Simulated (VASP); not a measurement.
Crystal: Sb.

```
Sb
1.0
     3.12240    0.00000    0.00000
     0.00000    4.34752    0.00000
    -0.03891    0.00000    4.40585
Sb
2
Direct
  0.01139 0.25000 0.24117
  0.98861 0.75000 0.75883
```

```yaml
Program: VASP 6.6.1
Task: relaxation of cell and atoms
Functional: PBE0
Potentials_or_basis: VASP PAW PBE potentials, release 64 (Sb)
Cutoff: 600 eV
k_mesh: 5 × 3 × 3
Occupations: fermi-dirac, width 0.05 eV
Spin: no spin polarisation
```

At the start: pressure -1.9 GPa; volume 29.90 Å³/atom.

Problem. Where does the relaxation end?

Solution. Over 30 steps the energy falls by 35.6 meV/atom; space group P2_1/m (No. 11, to 0.1 Å) before, Pmma (No. 51, to 0.1 Å).

Step by step:
| step | energy change (eV) | largest force (eV/Å) | pressure (GPa) | volume (Å³) |
| --- | --- | --- | --- | --- |
| 1 | 0.0000 | 0.2545 | -1.86 | 59.81 |
| 2 | 0.0028 | 0.1245 | 2.54 | 56.79 |
| 3 | -0.0341 | 0.2062 | 0.05 | 58.30 |
| 4 | -0.0341 | 0.2048 | 0.08 | 58.27 |
| 5 | -0.0382 | 0.2218 | 0.15 | 58.29 |
| 6 | -0.0509 | 0.2182 | 0.43 | 58.32 |
| 7 | -0.0637 | 0.0437 | 1.43 | 58.37 |
| 8 | -0.0650 | 0.0567 | 1.32 | 58.53 |
| 9 | -0.0675 | 0.0987 | 1.02 | 59.00 |
| 10 | -0.0655 | 0.1954 | 0.51 | 59.96 |
| 11 | -0.0678 | 0.1283 | 0.83 | 59.30 |
| 12 | -0.0690 | 0.0956 | 0.65 | 59.41 |
| 13 | -0.0707 | 0.0350 | 0.05 | 59.77 |
| 14 | -0.0707 | 0.0374 | 0.00 | 59.80 |
| 15 | -0.0708 | 0.0353 | -0.02 | 59.81 |
| 16 | -0.0709 | 0.0295 | -0.05 | 59.85 |
| 17 | -0.0708 | 0.0188 | -0.10 | 59.91 |
| 18 | -0.0709 | 0.0264 | -0.07 | 59.86 |
| 19 | -0.0710 | 0.0231 | -0.05 | 59.84 |
| 20 | -0.0711 | 0.0142 | 0.01 | 59.77 |
| 21 | -0.0712 | 0.0138 | 0.02 | 59.78 |
| 22 | -0.0712 | 0.0135 | 0.01 | 59.79 |
| 23 | -0.0712 | 0.0135 | 0.00 | 59.80 |
| 24 | -0.0712 | 0.0114 | 0.01 | 59.80 |
| 25 | -0.0713 | 0.0066 | 0.02 | 59.82 |
| 26 | -0.0713 | 0.0061 | 0.02 | 59.83 |
| 27 | -0.0713 | 0.0055 | -0.03 | 59.86 |
| 28 | -0.0713 | 0.0046 | -0.03 | 59.85 |
| 29 | -0.0713 | 0.0035 | 0.00 | 59.81 |
| 30 | -0.0713 | 0.0039 | 0.00 | 59.83 |

Final structure:
```xyz
2
Lattice="3.1582 0.0000 -0.0019 0.0000 4.2871 0.0000 -0.0418 0.0000 4.4191" Properties=species:S:1:pos:R:3 pbc="T T T"
Sb   -0.0041    1.0718    0.9580
Sb    3.1205    3.2153    3.4592
```

Caveat: the k points lie up to 0.49 Å⁻¹ apart in the final cell, too coarse for converged energies and pressures of a metal; the PAW data sets were made with another functional, which shifts forces and pressure a little.

The PBE0 cell relaxation behind this (2 atoms in its input) took 97 min of wall time on one MPI rank of AMD EPYC 7R13 (Zen 3). Launch command: `mpirun -np 1 vasp_std > vasp.out`. The host was shared with other jobs, which can slow a run.
